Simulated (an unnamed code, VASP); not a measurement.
# HgTe in VASP and in the unnamed code

File INCAR:

```
PREC = Accurate
ENCUT = 520
EDIFF = 1E-6
ISMEAR = 0
SIGMA = 0.15
LREAL = False
LASPH = True
NELM = 100
ALGO = Normal
ISIF = 2
LWAVE = False
LCHARG = False
GGA = PE
NBANDS = 16
```

Contents of KPOINTS:

```
Automatic mesh
0
Gamma
  14 14 14
```

Contents of POSCAR:

```
HgTe
1.0
    0.0000000000      3.1751475000      3.1751475000
    3.1751475000      0.0000000000      3.1751475000
    3.1751475000      3.1751475000      0.0000000000
Hg Te
1 1
Direct
    0.0000000000      0.0000000000      0.0000000000
    0.7500000000      0.7500000000      0.7500000000
```

Input for the unnamed code:

```yaml
crystal:
  lattice:
    - [0.0, 3.1751475, 3.1751475]
    - [3.1751475, 0.0, 3.1751475]
    - [3.1751475, 3.1751475, 0.0]
  atoms:
    - { symbol: Hg, position: [0.0, 0.0, 0.0] }
    - { symbol: Te, position: [0.75, 0.75, 0.75] }
basis:
  ecutwfc: 420
kpoints:
  mp_grid: { grid: [14, 14, 14] }
hamiltonian:
  xc: pbe
scf:
  occupations: { method: gaussian, width: 0.15 }
output:
  forces: true
  stress: true
  eigenvalues: true
```

Change from the starting cell: strain -0.015 along x and y, -0.015 along z, atoms carried along.

Alike in both runs: task single point; functional PBE; k mesh 14 × 14 × 14; occupations gaussian, width 0.15 eV; no spin polarisation.

```csv
,VASP,unnamed code
version,VASP 6.6.1,unnamed code
potentials or method,"VASP PAW PBE potentials, release 64 (Hg, Te)","scalar-relativistic, plane waves, PAW"
plane-wave cutoff (eV),520,420
valence electrons in the cell,18,36
```

```csv
,VASP,unnamed code,unnamed code less VASP
gap on the k mesh at the Fermi level (eV),none,none,-
pressure (GPa),6.9,6.8,-0.10
```

A gap of «none» marks a metal or a gap that the smearing closes. The functional is the same, so the differences come from potentials, cutoffs and numerics. VASP's potentials hold 18 valence electrons a cell and the unnamed code's 36, so a difference there can come from the potentials and not from the codes.

Neither program's run includes spin-orbit coupling.

How long it took:

|  | VASP | unnamed code |
| --- | --- | --- |
| wall time | not given | 5.5 s |
| run on | 1 core | 1 thread |
| processor | Intel Xeon Platinum 8488C (Sapphire Rapids) | Intel Xeon 6975P-C (Granite Rapids) |
| launch command | `mpirun -np 1 vasp_std > vasp.out` | `dft run input.yaml --threads 1 --pin off --max-ram 2560MiB --backend cpu --events-out ev --progress --plain --runs-dir out` |

Each run was timed once on a host shared with other jobs, which can slow it. A run may also have computed things that aren't shown. The unnamed code was a development build. These times show the scale of the cost.
